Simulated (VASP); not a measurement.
Be: single point with revPBE

System: Be.

```
Be
1.0
    14.00000    0.00000    0.00000
     0.00000   14.40000    0.00000
     0.00000    0.00000   14.80000
Be
1
Cartesian
  7.0000 7.2000 7.4000
```

```json
{
 "Program": "VASP 6.6.1",
 "Task": "single point",
 "Functional": "revPBE",
 "Potentials or basis": "VASP PAW PBE potentials, release 64 (Be)",
 "Cutoff": "520 eV",
 "k mesh": "1 × 1 × 1",
 "Occupations": "fermi-dirac, width 0.01 eV",
 "Spin": "collinear spin, zero start",
 "Starting moments": "[0.01] μB"
}
```

| Property | Result |
| --- | --- |
| Pressure | 0.0 GPa |
| Band gap on the k mesh | 3.62 eV |
| Net moment | 0.00 μB per cell |
| Valence electrons inside the program's atomic spheres | Be 0.67 |

Levels at points of the mesh, in eV from the valence-band top:
Spin up:
```csv
k point,band 1,band 2,band 3,band 4
"(0.00, 0.00, 0.00)",0.00,3.62,3.62,3.62
```
Spin down:
| k point | band 1 | band 2 | band 3 | band 4 |
| --- | --- | --- | --- | --- |
| (0.00, 0.00, 0.00) | 0.00 | 3.62 | 3.62 | 3.62 |

It took 3.8 min on 1 thread of Intel Xeon 8481C (shared host), peak memory 2.6 GiB.

Caveat: the PAW data sets were made with another functional, which shifts forces and pressure a little.
